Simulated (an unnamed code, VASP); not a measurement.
**Ti3Zn: VASP beside the unnamed code**

```
Ti Zn
1.0
     4.01419    0.10870    0.10870
     0.10870    4.01419    0.10870
     0.10870    0.10870    4.01419
Ti Zn
3 1
Direct
  0.00000 0.50000 0.50000
  0.50000 0.00000 0.50000
  0.50000 0.50000 0.00000
  0.00000 0.00000 0.00000
```

Alike in both runs: task single point; functional LDA; k mesh 12 × 12 × 12; occupations gaussian, width 0.15 eV; no spin polarisation.

|  | VASP | unnamed code |
| --- | --- | --- |
| version | VASP 6.6.1 | unnamed code |
| potentials or method | VASP PAW LDA potentials, release 64 (Ti_sv, Zn) | scalar-relativistic, plane waves, PAW |
| plane-wave cutoff (eV) | 520 | 520 |
| valence electrons in the cell | 48 | 48 |

```csv
,VASP,unnamed code,unnamed code less VASP
gap on the k mesh at the Fermi level (eV),none,none,-
pressure (GPa),-7.9,-8.0,-0.12
"traceless stress, the component that is largest in VASP (GPa)",-3.62,-3.61,+0.011
```

LDA's correlation is that of Perdew and Zunger in VASP and of Perdew and Wang (1992) in the unnamed code. A gap of «none» marks a metal or a gap that the smearing closes.

How long it took:

|  | VASP | unnamed code |
| --- | --- | --- |
| wall time | not given | 7.6 s |
| run on | 1 core | 2 threads |
| processor | Intel Xeon 6975P-C (Granite Rapids) | Intel Xeon Platinum 8488C (Sapphire Rapids) |
| launch command | `mpirun -np 1 vasp_std > vasp.out` | `dft run input.yaml --threads 2 --pin off --max-ram 4096MiB --backend cpu --events-out ev --progress --plain --runs-dir out` |

Each time is that of a single run on a host shared with other jobs, which can slow it. A run may also have computed things that aren't shown. The unnamed code was a development build. These times show the scale of the cost.
